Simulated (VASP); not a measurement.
## WSeS: single point with PBEsol+D3(BJ)

The system is WSeS, a slab with vacuum.

```xyz
3
Lattice="3.1813 0.0000 0.0000 -1.5907 2.7551 0.0000 0.0000 0.0000 26.0000" Properties=species:S:1:pos:R:3 pbc="T T T"
S     1.5907    0.9184    7.7314
W     0.0000    1.8367    9.2717
Se    1.5907    0.9184   10.9790
```

```yaml
Program: VASP 6.6.1
Task: single point
Functional: PBEsol
Dispersion: D3(BJ)
Potentials_or_basis: VASP PAW PBE potentials, release 64 (S, W_sv, Se)
Cutoff: 400 eV
k_mesh: 12 × 12 × 1
Occupations: gaussian, width 0.04 eV
Spin: no spin polarisation
```

```yaml
Largest_force: 0.162 eV/Å
Band_gap_on_the_k_mesh: 1.81 eV (least direct gap 1.93 eV)
Dispersion_energy_per_atom: -0.273 eV
```

Forces on the atoms (eV/Å):
```
S    0.000  0.000 -0.032
W    0.000  0.000 -0.130
Se   0.000  0.000  0.162
```

Levels at points of the mesh, in eV from the valence-band top:
| k point | band 10 | band 11 | band 12 | band 13 | band 14 | band 15 | band 16 | band 17 |
| --- | --- | --- | --- | --- | --- | --- | --- | --- |
| (0.00, 0.00, 0.00) | -2.38 | -1.18 | -1.18 | -0.23 | 3.09 | 3.09 | 3.40 | 3.40 |
| (0.50, 0.00, 0.00) | -3.23 | -2.24 | -0.97 | -0.88 | 2.91 | 3.13 | 3.97 | 4.79 |

Run time: 110 s on 1 thread of Intel(R) Xeon(R) Processor (Emerald Rapids), on a shared host, peak memory 0.34 GiB.

Caveat: the PAW data sets were made with another functional, which shifts forces and pressure a little; spin-orbit coupling is left out, which moves the levels of the heavy elements.
